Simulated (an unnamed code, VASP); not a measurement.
One calculation of ZrGa3As4, two programs

The input INCAR:

```
SYSTEM = ZrGa3As4
PREC     = Accurate       ! precision mode
ENCUT    = 520            ! plane-wave cutoff, eV
EDIFF    = 1E-7           ! SCF threshold, eV
ISMEAR   = 0              ! smearing method
SIGMA    = 0.1            ! smearing width, eV
LREAL    = .FALSE.        ! projectors in reciprocal space
LASPH    = .TRUE.         ! aspherical terms in the spheres
NELM     = 150            ! most SCF steps
ALGO     = Normal         ! electronic algorithm
ISIF     = 2              ! what is computed and relaxed
LWAVE    = .FALSE.        ! write WAVECAR
LCHARG   = .FALSE.        ! write CHGCAR
ISPIN    = 2              ! spin polarisation
MAGMOM   = 1 0 0 0 0 0 0 0 ! initial moments
LORBIT   = 11             ! projections on sites
LMAXMIX  = 4              ! l up to which the mixer works
GGA      = PE             ! functional
NBANDS   = 50             ! bands
```

The input KPOINTS:

```
regular mesh
0
G
  4 4 4
  0 0 0
```

POSCAR

```
ZrGa3As4
1.0
    5.4725279055      0.0000000000      0.0000000000
    0.0000000000      5.4725279055      0.0000000000
    0.0000000000      0.0000000000      5.4725279055
Zr Ga As
1 3 4
Direct
    0.5000000000      0.5000000000      0.5000000000
    0.5000000000      0.0000000000      0.0000000000
    0.0000000000      0.5000000000      0.0000000000
    0.0000000000      0.0000000000      0.5000000000
    0.0000000000      0.5000000000      0.5000000000
    0.5000000000      0.0000000000      0.5000000000
    0.5000000000      0.5000000000      0.0000000000
    0.0000000000      0.0000000000      0.0000000000
```

Input for the unnamed code:

```yaml
crystal:
  lattice:
    - [5.4725279055, 0.0, 0.0]
    - [0.0, 5.4725279055, 0.0]
    - [0.0, 0.0, 5.4725279055]
  atoms:
    - { symbol: Zr, position: [0.5, 0.5, 0.5], spin: 1.0 }
    - { symbol: Ga, position: [0.5, 0.0, 0.0] }
    - { symbol: Ga, position: [0.0, 0.5, 0.0] }
    - { symbol: Ga, position: [0.0, 0.0, 0.5] }
    - { symbol: As, position: [0.0, 0.5, 0.5] }
    - { symbol: As, position: [0.5, 0.0, 0.5] }
    - { symbol: As, position: [0.5, 0.5, 0.0] }
    - { symbol: As, position: [0.0, 0.0, 0.0] }
basis:
  ecutwfc: 420
kpoints:
  mp_grid: { grid: [4, 4, 4] }
hamiltonian:
  xc: pbe
scf:
  occupations: { method: gaussian, width: 0.1 }
  lower_state_search: "off"
output:
  forces: true
  stress: true
  eigenvalues: true
  populations: true
magnetization:
  spin_polarized: true
```

Alike in both runs: task single point; functional PBE; k mesh 4 × 4 × 4; occupations gaussian, width 0.1 eV; collinear spin.

|  | VASP | unnamed code |
| --- | --- | --- |
| version | VASP 6.6.1 | unnamed code |
| potentials or method | VASP PAW PBE potentials, release 64 (Zr_sv, Ga_d, As) | scalar-relativistic, plane waves, PAW |
| plane-wave cutoff (eV) | 520 | 420 |
| valence electrons in the cell | 71 | 111 |

The unnamed code gave:

- gap on the k mesh at the Fermi level (eV): none
- pressure (GPa): -0.1
- net moment per atom (μB): 0.00

Q: What did VASP give for the same quantities?

A: gap on the k mesh at the Fermi level (eV): none; pressure (GPa): 0.1; net moment per atom (μB): 0.00.

A gap of «none» marks a metal or a gap that the smearing closes. VASP's potentials hold 71 valence electrons a cell and the unnamed code's 111, so a difference there can come from the potentials and not from the codes. The unnamed code's warnings: seeded moment not kept.

How long it took:

|  | unnamed code | VASP |
| --- | --- | --- |
| wall time | 27 s | not given |
| run on | 1 thread | 1 core |
| processor | Arm Neoverse V2 | Intel Xeon 6975P-C (Granite Rapids) |
| launch command | `dft run input.yaml --threads 1 --pin off --max-ram 2048MiB --backend cpu --events-out ev --progress --plain --runs-dir out` | `mpirun -np 1 vasp_std > vasp.out` |

Each time is that of a single run on a host shared with other jobs, which can slow it. A run may also have computed things that aren't shown. The unnamed code was a development build. These times show the scale of the cost.
